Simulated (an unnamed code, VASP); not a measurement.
**Two plane-wave programs on GaMo**

Contents of INCAR:

```
ALGO     = Fast           # electronic algorithm
EDIFF    = 1E-6           # SCF threshold, eV
EDIFFG   = -0.01          # ionic threshold
ENCUT    = 600            # plane-wave cutoff, eV
GGA      = PE             # functional
IBRION   = 2              # ionic algorithm
ISIF     = 3              # what is computed and relaxed
ISMEAR   = 0              # smearing method
LASPH    = True           # aspherical terms in the spheres
LCHARG   = False          # write CHGCAR
LREAL    = False          # projectors in reciprocal space
LWAVE    = False          # write WAVECAR
NELM     = 100            # most SCF steps
NSW      = 100            # ionic steps
PREC     = Accurate       # precision mode
SIGMA    = 0.1            # smearing width, eV
```

KPOINTS

```
k-points
0
Gamma
  24 24 12
```

Contents of POSCAR:

```
GaMo
1.0
    2.8760262827      0.0000000000      0.0000000000
   -1.4380131413      2.4907118228      0.0000000000
    0.0000000000      0.0000000000      4.3695808518
Ga Mo
1 1
Direct
    0.0000000000      0.0000000000      0.0000000000
    0.6666666667      0.3333333333      0.5000000000
```

Input for the unnamed code:

```yaml
crystal:
  lattice:
    - [2.8760262827, 0.0, 0.0]
    - [-1.4380131413, 2.4907118228, 0.0]
    - [0.0, 0.0, 4.3695808518]
  atoms:
    - { symbol: Ga, position: [0.0, 0.0, 0.0] }
    - { symbol: Mo, position: [0.6666666667, 0.3333333333, 0.5] }
basis:
  ecutwfc: 420
kpoints:
  mp_grid: { grid: [24, 24, 12] }
hamiltonian:
  xc: pbe
scf:
  occupations: { method: gaussian, width: 0.1 }
output:
  forces: true
  stress: true
  eigenvalues: true
relax:
  adjacent_minimum: "off"
  f_tol: 0.01
  max_steps: 80
  cell: { stress_tol: 0.05 }
```

Alike in both runs: task relaxation of cell and atoms; functional PBE; k mesh 24 × 24 × 12; occupations gaussian, width 0.1 eV; no spin polarisation.

|  | VASP | unnamed code |
| --- | --- | --- |
| version | VASP 6.6.1 | unnamed code |
| potentials or method | VASP PAW PBE potentials, release 64 (Ga_d, Mo_sv) | scalar-relativistic, plane waves, PAW |
| plane-wave cutoff (eV) | 600 | 420 |
| valence electrons in the cell | 27 | 27 |

|  | VASP | unnamed code | unnamed code less VASP |
| --- | --- | --- | --- |
| gap on the k mesh at the Fermi level, each at its own relaxed structure (eV) | none | none | - |
| relaxed volume (Å³/atom) | 15.66 | 15.62 | -0.034 |
| relaxed length of the cell vector where the two differ most in proportion (Å) | 4.382 | 4.377 | -0.0044 |

A gap of «none» marks a metal or a gap that the smearing closes.

Cost of the runs:

|  | unnamed code | VASP |
| --- | --- | --- |
| wall time | 140 s | not given |
| run on | 1 thread | 1 core |
| processor | Arm Neoverse V1 | Intel Xeon 6975P-C (Granite Rapids) |
| launch command | `dft run input.yaml --threads 1 --pin off --max-ram 2560MiB --backend cpu --events-out ev --progress --plain --runs-dir out` | `mpirun -np 1 vasp_std > vasp.out` |

Each time is that of a single run on a shared host, so it is rough. The unnamed code's time covers its whole relaxation, of 5 steps. The unnamed code was a development build.
